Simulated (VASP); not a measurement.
A run of VASP 6.6.1 is set up as follows.

INCAR

```
ALGO = Normal ; EDIFF = 1E-6
ENCUT = 500 ; GGA = PE
GGA_COMPAT = False ; ISIF = 2
ISMEAR = 0 ; LASPH = True
LCHARG = False ; LREAL = False
LWAVE = False ; NBANDS = 37
NELM = 120 ; PREC = Accurate
SIGMA = 0.2
```

Contents of KPOINTS:

```
k-points
0
Gamma
  3 3 3
```

File POSCAR:

```
ZnS7
1.0
    6.2688366109      0.0000000000      0.0000000000
   -3.1344183055      5.4289717572      0.0000000000
    0.0000000000      0.0000000000      4.8689701974
Zn S
1 7
Direct
    0.0000000000      0.0000000000      0.5000000000
    0.0000000000      0.0000000000      0.0000000000
    0.4784474743      0.0000000000      0.6946257612
    0.0000000000      0.4784474743      0.6946257612
    0.5215525257      0.5215525257      0.6946257612
    0.0000000000      0.5215525257      0.3053742388
    0.5215525257      0.0000000000      0.3053742388
    0.4784474743      0.4784474743      0.3053742388
```

Potentials or basis: VASP PAW PBE potentials, release 64 (Zn, S).

Launch:

```console
$ cat potpaw_PBE.64/Zn/POTCAR potpaw_PBE.64/S/POTCAR > POTCAR
$ mpirun -np 1 vasp_std > vasp.out
```

(1) Predict the pressure.

(2) Predict the band gap on the k mesh.

(3) Predict the largest force.

Results:

(1) -0.4 GPa.

(2) zero (bands 27 and 28 overlap by 1.03 eV).

(3) 0.242 eV/Å.

Caveat: the k points lie up to 0.43 Å⁻¹ apart, too coarse for converged energies and pressures of a metal.

Run time: the PBE single point behind this (8 atoms in its input) took 66 s (wall time) on one MPI rank of Intel Xeon 8481C. The host was shared, so the time is rough.
